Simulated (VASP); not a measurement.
# Yb (Fd-3m) in VASP: notebook

Yb is run at these levels: r2SCAN; tasks: single point.

Program: VASP 6.6.1. These are calculated values, not measurements. Logs are shortened: lines on timing, memory, paths and dates and some standing lists are left out, and cuts for length are marked.

## 1. The cell of the first run

The structure is cubic, space group Fd-3m (No. 227). Conventional cell: a = 8.941 Å, b = 8.941 Å, c = 8.941 Å, α = 90.00°, β = 90.00°, γ = 90.00°. Within 5.1 Å of Yb (site symmetry -43m) lie 4 Yb at 3.87 Å.

This isn't the form of Yb at room conditions, which is fcc.

## 2. Single point, r2SCAN (89.34 Å³/atom)

Input file POSCAR:

```
Yb
1.0
    0.0000000000      4.4704195812      4.4704195812
    4.4704195812      0.0000000000      4.4704195812
    4.4704195812      4.4704195812      0.0000000000
Yb
2
Direct
    0.1250000000      0.1250000000      0.1250000000
    0.8750000000      0.8750000000      0.8750000000
```

Input file INCAR.step1:

```
SYSTEM = Yb
ALGO = Normal
EDIFF = 1E-4
ENCUT = 520
GGA = PE
ISMEAR = -1
LASPH = .TRUE.
LCHARG = .FALSE.
LREAL = .FALSE.
LWAVE = .TRUE.
NBANDS = 31
NELM = 80
PREC = Accurate
SIGMA = 0.1
```

Input file INCAR.step2:

```
SYSTEM = Yb
ALGO = Normal
EDIFF = 1E-7
ENCUT = 520
ISIF = 2
ISMEAR = -1
ISTART = 1
LASPH = .TRUE.
LCHARG = .FALSE.
LMIXTAU = .TRUE.
LREAL = .FALSE.
LWAVE = .FALSE.
METAGGA = R2SCAN
NBANDS = 31
NELM = 80
PREC = Accurate
SIGMA = 0.1
```

Input file KPOINTS:

```
k-points
0
G
  7 7 7
  0 0 0
```

Potentials or basis: VASP PAW PBE potentials, release 64 (Yb).

Run with:

```
$ cat potpaw_PBE.64/Yb/POTCAR > POTCAR
$ cp INCAR.step1 INCAR
$ mpirun -np 1 vasp_std > vasp.out
$ cp INCAR.step2 INCAR
$ mpirun -np 1 vasp_std > vasp.out
```

OUTCAR:

```text
SYSTEM = Yb
   EDIFF = 1E-7
   ENCUT = 520
   ISIF = 2
   ISMEAR = -1
   ISTART = 1
   LASPH = .TRUE.
   LREAL = .FALSE.
   METAGGA = R2SCAN
   NELM = 80
   PREC = Accurate

 ion  position               nearest neighbor table
   1  0.125  0.125  0.125-
   2  0.875  0.875  0.875-

  LATTYP: Found a face centered cubic cell.
 ALAT       =     8.9408391624

  Lattice vectors:

 A1 = (   0.0000000000,   4.4704195812,   4.4704195812)
 A2 = (   4.4704195812,   0.0000000000,   4.4704195812)
 A3 = (   4.4704195812,   4.4704195812,   0.0000000000)

Analysis of symmetry for initial positions (statically):
=====================================================================
 Subroutine PRICEL returns:
 Original cell was already a primitive cell.

 Routine SETGRP: Setting up the symmetry group for a
 face centered cubic supercell.

 Subroutine GETGRP returns: Found 48 space group operations
 (whereof 12 operations were pure point group operations)
 out of a pool of 48 trial point group operations.

The static configuration has the point symmetry D_3d.
 The point group associated with its full space group is O_h .

Analysis of symmetry for dynamics (positions and initial velocities):
=====================================================================
 Subroutine PRICEL returns:
 Original cell was already a primitive cell.

 Routine SETGRP: Setting up the symmetry group for a
 face centered cubic supercell.

 Subroutine GETGRP returns: Found 48 space group operations
 (whereof 12 operations were pure point group operations)
 out of a pool of 48 trial point group operations.

The dynamic configuration has the point symmetry D_3d.
 The point group associated with its full space group is O_h .

 Subroutine INISYM returns: Found 48 space group operations
 (whereof 12 operations are pure point group operations),
 and found     1 'primitive' translations

----------------------------------------------------------------------------------------

                                     Primitive cell

  volume of cell :     178.6796

  direct lattice vectors                    reciprocal lattice vectors
     0.000000000  4.470419581  4.470419581    -0.111846325  0.111846325  0.111846325
     4.470419581  0.000000000  4.470419581     0.111846325 -0.111846325  0.111846325
     4.470419581  4.470419581  0.000000000     0.111846325  0.111846325 -0.111846325

  length of vectors
     6.322128001  6.322128001  6.322128001     0.193723517  0.193723517  0.193723517

  position of ions in fractional coordinates (direct lattice)
     0.125000000  0.125000000  0.125000000
     0.875000000  0.875000000  0.875000000

  ion indices of the primitive-cell ions
   primitive index   ion index
                 1           1
                 2           2

----------------------------------------------------------------------------------------

 KPOINTS: k-points

Automatic generation of k-mesh.
 Grid dimensions read from file:
 generate k-points for:    7    7    7

 Generating k-lattice:

  Cartesian coordinates                     Fractional coordinates (reciprocal lattice)
    -0.015978046  0.015978046  0.015978046     0.142857143  0.000000000  0.000000000
     0.015978046 -0.015978046  0.015978046     0.000000000  0.142857143  0.000000000
     0.015978046  0.015978046 -0.015978046     0.000000000  0.000000000  0.142857143

  Length of vectors
     0.027674788  0.027674788  0.027674788

  Shift w.r.t. Gamma in fractional coordinates (k-lattice)
     0.000000000  0.000000000  0.000000000

 Subroutine IBZKPT returns following result:
 ===========================================

 Found     20 irreducible k-points:

 Following reciprocal coordinates:
            Coordinates               Weight
  0.000000  0.000000  0.000000      1.000000
  0.142857  0.000000  0.000000      8.000000
  0.285714  0.000000  0.000000      8.000000
  0.428571  0.000000  0.000000      8.000000
  0.142857  0.142857  0.000000      6.000000
  0.285714  0.142857  0.000000     24.000000
[... 12 lines left out ...]
 -0.428571  0.428571  0.142857     24.000000
 -0.285714  0.428571  0.142857     24.000000
   k-points           NKPTS =     20   k-points in BZ     NKDIM =     20   number of bands    NBANDS=     31
   number of dos      NEDOS =    301   number of ions     NIONS =      2
   total plane-waves  NPLWV = 110592
   dimension x,y,z NGX =    48 NGY =   48 NGZ =   48
   dimension x,y,z NGXF=    96 NGYF=   96 NGZF=   96
   ions per type =               2
   NGX,Y,Z   is equivalent  to a cutoff of  12.62, 12.62, 12.62 a.u.
   NGXF,Y,Z  is equivalent  to a cutoff of  25.24, 25.24, 25.24 a.u.
 SYSTEM =  Yb
   PREC   = accura    normal or accurate (medium, high low for compatibility)
   ISTART =      1    job   : 0-new  1-cont  2-samecut
   ICHARG =      0    charge: 1-file 2-atom 10-const
   ISPIN  =      1    spin polarized calculation?
   LNONCOLLINEAR =      F non collinear calculations
   LSORBIT =      F    spin-orbit coupling
   LASPH  =      T    aspherical Exc in radial PAW
   ENCUT  =  520.0 eV  38.22 Ry    6.18 a.u.  11.75 11.75 11.75*2*pi/ulx,y,z
   NELM   =     80;   NELMIN=  2; NELMDL=  0     # of ELM steps
   EDIFF  = 0.1E-06   stopping-criterion for ELM
   LREAL  =      F    real-space projection
   EDIFFG = 0.1E-05   stopping-criterion for IOM
   NSW    =      0    number of steps for IOM
   IBRION =     -1    ionic relax: 0-MD 1-quasi-New 2-CG
   NFREE  =      0    steps in history (QN), initial steepest desc. (CG)
   ISIF   =      2    stress and relaxation
   ISYM   =      2    0-nonsym 1-usesym 2-fastsym
   POTIM  = 0.5000    time-step for ionic-motion
   TEBEG  =    0.0;   TEEND  =   0.0 temperature during run
   PSTRESS=    0.0 pullay stress
   NELECT =      48.0000    total number of electrons
   NUPDOWN=      -1.0000    fix difference up-down
   EMIN   =  10.00;   EMAX   =-10.00  energy-range for DOS
   EFERMI =   0.00;   METHOD = LEGACY
   ISMEAR =    -1;   SIGMA  =   0.10  broadening in eV -4-tet -1-fermi 0-gaus
   EFERMI_NEDOS =   21; number of points for ismear=-14 and -15
   IALGO  =     38    algorithm
   IMIX   =      4    mixing-type and parameters
     AMIX     =   0.40;   BMIX     =  1.00
     AMIX_MAG =   1.60;   BMIX_MAG =  1.00
  volume/ion in A,a.u.               =      89.34       602.89
  Fermi-wavevector in a.u.,A,eV,Ry     =   1.056324  1.996162 15.181645  1.115819
  Thomas-Fermi vector in A             =   2.191555
   LORBIT       =      0    0 simple, 1 ext, 2 COOP (PROOUT), +10 PAW based schemes
   METAGGA = R2SCAN    functional components
   LHFCALC =     F    Hartree Fock is set to
   AEXX    =    0.0000 exact exchange contribution
   IVDW    =     0    specifies the selected vdW correction
   LEPSILON=     F    determine dielectric tensor
   LRPA    =     F    only Hartree local field effects (RPA)
 non-spin polarized calculation
  energy-cutoff  :      520.00
  volume of cell :      178.68
 maximum number of plane-waves:      4909
   NGX = 23   NGY = 23   NGZ = 23

 number of electron      48.0000028 magnetization

 Free energy of the ion-electron system (eV)
  ---------------------------------------------------
  ext. energy  EPLUGINS =         0.00000000
  ---------------------------------------------------
  free energy    TOTEN  =       -68.39441491 eV

  energy without entropy =      -68.22981794  energy(sigma->0) =      -68.31211642

 E-fermi :  -0.6492     XC(G=0):  -6.3070

 val. band max:       -0.6643258196   @ k =  -0.2857   0.2857   0.0000
 cond. band min:      -0.6231566342   @ k =   0.2857   0.1429   0.0000
 fundamental gap:      0.0411691854
 Fermi energy:        -0.6491538256

 k-point     1 :       0.0000    0.0000    0.0000
  band No.  band energies     occupation
      1     -54.7015      2.00000
      2     -54.6950      2.00000
      3     -26.5469      2.00000
      4     -26.5467      2.00000
      5     -26.5467      2.00000
      6     -26.4832      2.00000
[... 23 lines left out ...]
     30       1.1244      0.00000
     31       1.1245      0.00000

 k-point     2 :       0.1429    0.0000    0.0000
  band No.  band energies     occupation
      1     -54.7013      2.00000
      2     -54.6952      2.00000
      3     -26.5480      2.00000
      4     -26.5478      2.00000
      5     -26.5459      2.00000
      6     -26.4839      2.00000
[... 23 lines left out ...]
     30       1.1611      0.00000
     31       1.1612      0.00000

 k-point     3 :       0.2857    0.0000    0.0000
  band No.  band energies     occupation
      1     -54.7007      2.00000
      2     -54.6958      2.00000
      3     -26.5504      2.00000
      4     -26.5502      2.00000
      5     -26.5440      2.00000
      6     -26.4862      2.00000
[... 23 lines left out ...]
     30       1.3178      0.00000
     31       1.3178      0.00000

 k-point     4 :       0.4286    0.0000    0.0000
  band No.  band energies     occupation
      1     -54.7000      2.00000
      2     -54.6965      2.00000
      3     -26.5522      2.00000
      4     -26.5520      2.00000
      5     -26.5424      2.00000
      6     -26.4880      2.00000
[... 23 lines left out ...]
     30       1.5385      0.00000
     31       1.5385      0.00000

 k-point     5 :       0.1429    0.1429    0.0000
  band No.  band energies     occupation
      1     -54.7012      2.00000
      2     -54.6953      2.00000
      3     -26.5492      2.00000
      4     -26.5491      2.00000
      5     -26.5437      2.00000
      6     -26.4863      2.00000
[... 23 lines left out ...]
     30       1.1576      0.00000
     31       1.1577      0.00000
[... 406 lines left out ...]
     30       1.2864      0.00000
     31       1.5997      0.00000

 k-point    18 :      -0.4286    0.2857    0.1429
  band No.  band energies     occupation
      1     -54.6994      2.00000
      2     -54.6971      2.00000
      3     -26.5574      2.00000
      4     -26.5546      2.00000
      5     -26.5303      2.00000
      6     -26.5002      2.00000
[... 23 lines left out ...]
     30       1.4533      0.00000
     31       1.9500      0.00000

 k-point    19 :      -0.4286    0.4286    0.1429
  band No.  band energies     occupation
      1     -54.6989      2.00000
      2     -54.6976      2.00000
      3     -26.5578      2.00000
      4     -26.5569      2.00000
      5     -26.5225      2.00000
      6     -26.5081      2.00000
[... 23 lines left out ...]
     30       1.2600      0.00000
     31       1.9718      0.00000

 k-point    20 :      -0.2857    0.4286    0.1429
  band No.  band energies     occupation
      1     -54.6987      2.00000
      2     -54.6978      2.00000
      3     -26.5584      2.00000
      4     -26.5567      2.00000
      5     -26.5215      2.00000
      6     -26.5090      2.00000
[... 23 lines left out ...]
     30       1.3812      0.00000
     31       2.1086      0.00000

------------------------ aborting loop because EDIFF is reached ----------------------------------------

  FORCE on cell =-STRESS in cart. coord.  units (eV):
  Direction    XX          YY          ZZ          XY          YZ          ZX
  --------------------------------------------------------------------------------------
  -------------------------------------------------------------------------------------
  Total       -0.5675579     -0.5675579     -0.5675579      0.0000000     -0.0000000     -0.0000000
  in kB       -5.0891573     -5.0891573     -5.0891573      0.0000000     -0.0000000     -0.0000000
  external PRESSURE =      -5.0891573 kB  Pullay stress =       0.0000000 kB

 VOLUME and BASIS-vectors are now :
 -----------------------------------------------------------------------------
  energy-cutoff  :      520.00
  volume of cell :      178.68
      direct lattice vectors                 reciprocal lattice vectors
     0.000000000  4.470419581  4.470419581    -0.111846325  0.111846325  0.111846325
     4.470419581  0.000000000  4.470419581     0.111846325 -0.111846325  0.111846325
     4.470419581  4.470419581  0.000000000     0.111846325  0.111846325 -0.111846325

 POSITION                                       TOTAL-FORCE (eV/Angst)
 -----------------------------------------------------------------------------------
      1.11760      1.11760      1.11760         0.000000     -0.000000     -0.000000
      7.82323      7.82323      7.82323        -0.000000      0.000000      0.000000
 -----------------------------------------------------------------------------------
    total drift:                                0.000000      0.000000      0.000000

  FREE ENERGIE OF THE ION-ELECTRON SYSTEM (eV)
  ---------------------------------------------------
  free  energy   TOTEN  =       -68.3944149061 eV

  energy  without entropy=      -68.2298179421  energy(sigma->0) =      -68.31211642
```

Wall time 64 min (1 thread of Intel Xeon 8259CL, shared host); peak memory 0.39 GiB.

Results:

- Free energy: -68.3944 eV
- Pressure: -0.5 GPa
- Band gap on the k mesh: zero (bands 24 and 25 overlap by 0.96 eV)

Caveat: the PAW data sets were made with another functional, which shifts forces and pressure a little; spin-orbit coupling is left out, which moves the levels of the heavy elements. Spin polarisation is off, so any magnetic state and its effect on volume and gap are missing.

## 3. Single point, r2SCAN, non-collinear spin, zero start, spin-orbit coupling

This run uses another cell than the first one, of 79.77 Å³/atom.

Input file POSCAR:

```
Yb
1.0
    0.0000000000      4.3046939423      4.3046939423
    4.3046939423      0.0000000000      4.3046939423
    4.3046939423      4.3046939423      0.0000000000
Yb
2
Direct
    0.1250000000      0.1250000000      0.1250000000
    0.8750000000      0.8750000000      0.8750000000
```

Input file INCAR.step1:

```
SYSTEM = Yb
PREC = Accurate
ENCUT = 520
ISMEAR = -1
SIGMA = 0.1
LREAL = .False.
LASPH = .True.
NELM = 150
MAGMOM = 0 0 0 0 0 0
LSORBIT = .True.
GGA_COMPAT = .False.
LMAXMIX = 6
NBANDS = 60
GGA = PE
ALGO = Normal
EDIFF = 1E-4
LWAVE = .True.
LCHARG = .False.
KPAR = 2
```

Input file INCAR.step2:

```
SYSTEM = Yb
PREC = Accurate
ENCUT = 520
EDIFF = 1E-7
ISMEAR = -1
SIGMA = 0.1
LREAL = .False.
LASPH = .True.
NELM = 150
ALGO = Normal
ISIF = 2
LWAVE = .False.
LCHARG = .True.
MAGMOM = 0 0 0 0 0 0
LORBIT = 11
LSORBIT = .True.
GGA_COMPAT = .False.
LORBMOM = .True.
LMAXMIX = 6
METAGGA = R2SCAN
LMIXTAU = .True.
LVHAR = .True.
NBANDS = 60
ISTART = 1
KPAR = 2
```

Input file KPOINTS:

```
regular mesh
0
Gamma
  7 7 7
  0 0 0
```

Potentials or basis: VASP PAW PBE potentials, release 64 (Yb).

Run with:

```
$ cat potpaw_PBE.64/Yb/POTCAR > POTCAR
$ cp INCAR.step1 INCAR
$ mpirun -np 2 vasp_ncl > vasp.out
$ cp INCAR.step2 INCAR
$ mpirun -np 2 vasp_ncl > vasp.out
```

It took 65 min on 2 MPI ranks of AMD EPYC 9R45 (Zen 5), shared host; peak memory 1.2 GiB.

The run converged. Its results:

```yaml
Free_energy: -70.0959 eV
Pressure: -1.3 GPa
Net_moment: 0.00 μB per cell
Valence_electrons_inside_the_program's_atomic_spheres: Yb 22.07
```

Moments on the atoms (μB; x, y, z):
```
Yb  0.00 0.00 0.00
Yb  0.00 0.00 0.00
```

Caveat: the PAW data sets were made with another functional, which shifts forces and pressure a little.

The gap in the log of VASP goes by the Fermi energy; the results here count the filled bands.